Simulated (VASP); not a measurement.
## Ti3Al5: single point with r2SCAN

The system is Ti3Al5.

```
Ti Al
1.0
     3.85890    0.00000    0.00000
     0.00000    3.85890    0.00000
     0.00000    0.00000    8.24087
Ti Al
3 5
Direct
  0.00000 0.00000 0.50000
  0.50000 0.50000 0.00000
  0.50000 0.50000 0.50000
  0.00000 0.50000 0.25082
  0.00000 0.50000 0.74918
  0.50000 0.00000 0.25082
  0.50000 0.00000 0.74918
  0.00000 0.00000 0.00000
```

- Program: VASP 6.6.1
- Task: single point
- Functional: r2SCAN
- Potentials or basis: VASP PAW PBE potentials, release 64 (Ti_sv, Al)
- Cutoff: 520 eV
- k mesh: 10 × 10 × 4
- Occupations: gaussian, width 0.1 eV
- Spin: no spin polarisation
- Dipole correction: no
- Further INCAR settings: ALGO = Normal; EDIFF = 1e-06; NBANDS = 36

| Item | Value |
| --- | --- |
| Pressure | 3.8 GPa |
| Largest force | 0.014 eV/Å |
| Band gap on the k mesh | zero (an odd number of electrons rules out a gap without spin polarisation) |

Forces on the atoms (eV/Å):
```
Ti   0.000  0.000  0.000
Ti   0.000  0.000  0.000
Ti   0.000  0.000  0.000
Al   0.000  0.000 -0.014
Al   0.000  0.000  0.014
Al   0.000  0.000 -0.014
Al   0.000  0.000  0.014
Al   0.000  0.000  0.000
```

Levels at points of the mesh, in eV from the Fermi level:
| k point | band 21 | band 22 | band 23 | band 24 | band 25 | band 26 | band 27 | band 28 | band 29 | band 30 |
| --- | --- | --- | --- | --- | --- | --- | --- | --- | --- | --- |
| (0.00, 0.00, 0.00) | -1.84 | -1.10 | -1.10 | -0.93 | -0.21 | 0.19 | 0.19 | 0.69 | 1.21 | 2.15 |
| (0.50, 0.00, 0.00) | -1.37 | -0.61 | -0.53 | -0.48 | 0.11 | 0.25 | 0.40 | 0.90 | 1.27 | 1.42 |
| (0.50, 0.50, 0.00) | -2.72 | -2.20 | -2.20 | -1.61 | -1.61 | -0.87 | -0.14 | 1.09 | 1.71 | 1.99 |
| (0.00, 0.00, 0.50) | -1.31 | -1.31 | -0.93 | -0.44 | -0.07 | 0.40 | 0.64 | 0.64 | 0.68 | 2.00 |
| (0.50, 0.00, 0.50) | -1.50 | -0.38 | -0.19 | -0.10 | -0.03 | 0.17 | 0.50 | 0.70 | 0.84 | 1.56 |
| (0.50, 0.50, 0.50) | -2.67 | -2.67 | -1.22 | -1.22 | -1.18 | -0.86 | -0.51 | 1.43 | 1.66 | 2.00 |

Wall time 14 min on 1 thread of Intel(R) Xeon(R) Platinum 8488C (Sapphire Rapids) (shared host), peak memory 0.39 GiB.

Caveat: the cell stands under pressure; the PAW data sets were made with another functional, which shifts forces and pressure a little.
